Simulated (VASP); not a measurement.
A run of VASP 6.6.1:

INCAR

```
PREC = Accurate ; ENCUT = 600
EDIFF = 1E-6 ; ISMEAR = 0
SIGMA = 0.1 ; LREAL = F
LASPH = T ; NELM = 200
ALGO = Normal ; ISIF = 2
LWAVE = F ; LCHARG = F
GGA = PE ; NBANDS = 24
GGA_COMPAT = F ; LMAXMIX = 6
```

The input KPOINTS:

```
Automatic mesh
0
Gamma
  10 10 10
```

POSCAR

```
Ho3O
1.0
    4.5478408019      0.0000000000      0.0000000000
    0.0000000000      4.5478408019      0.0000000000
    0.0000000000      0.0000000000      4.5478408019
Ho O
3 1
Direct
    0.5000000000      0.0000000000      0.0000000000
    0.0000000000      0.5000000000      0.0000000000
    0.0000000000      0.0000000000      0.5000000000
    0.5000000000      0.5000000000      0.5000000000
```

Potentials or basis: VASP PAW PBE potentials, release 64 (Ho_3, O), 4f in core.

Command:

```console
$ cat potpaw_PBE.64/Ho_3/POTCAR potpaw_PBE.64/O/POTCAR > POTCAR
$ mpirun -np 1 vasp_std > vasp.out
```

Hardware: 1 thread of AMD EPYC 9R45 96-Core Processor (Zen 5) (shared host).

Question: How long does it take, and how much memory?

Answer: Wall time 68 s on 1 thread of AMD EPYC 9R45 96-Core Processor (Zen 5) (shared host), peak memory 0.26 GiB. Counts: scf iterations 13, k points 56.
